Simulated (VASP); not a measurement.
A run of VASP 6.6.1 is set up as follows.

INCAR

```
SYSTEM = Pt
  ALGO = Fast
  EDIFF = 1E-6
  ENCUT = 520
  GGA = PS
  ISIF = 2
  ISMEAR = 0
  LASPH = .TRUE.
  LCHARG = .TRUE.
  LELF = .TRUE.
  LREAL = .FALSE.
  LVHAR = .TRUE.
  LWAVE = .FALSE.
  NBANDS = 11
  NELM = 100
  PREC = Accurate
  SIGMA = 0.15
```

Contents of KPOINTS:

```
k-points
0
G
  22 22 22
  0 0 0
```

The input POSCAR:

```
Pt
1.0
   -1.6634310000      1.6634310000      1.5842200000
    1.6634310000     -1.6634310000      1.5842200000
    1.5050090000      1.5050090000     -1.5842200000
Pt
1
Direct
    0.0000000000      0.0000000000      0.0000000000
```

Potentials or basis: VASP PAW PBE potentials, release 64 (Pt).

Command:

```sh
$ cat potpaw_PBE.64/Pt/POTCAR > POTCAR
$ mpirun -np 1 vasp_std > vasp.out
```

Problem. What does it give for the band gap on the k mesh?

Solution. Zero (bands 5 and 6 overlap by 2.65 eV).

Problem. What does it give for the pressure?

Solution. -8.0 GPa.

Stress tensor (GPa, compression positive):
```
-8.49 13.94  0.00
13.94 -8.49  0.00
 0.00  0.00 -6.91
```

Caveat: the cell differs from its parent crystal (strain -0.1000 x Voigt [0, 0, 0, 0, 0, 1]); the cell stands under tension; the PAW data sets were made with another functional, which shifts forces and pressure a little; spin-orbit coupling is left out, which moves the levels of the heavy elements.

Cost: the PBEsol single point behind this took 2.1 min of wall time on one MPI rank of AMD EPYC 9R45 (Zen 5). The host was shared, so the time is rough.
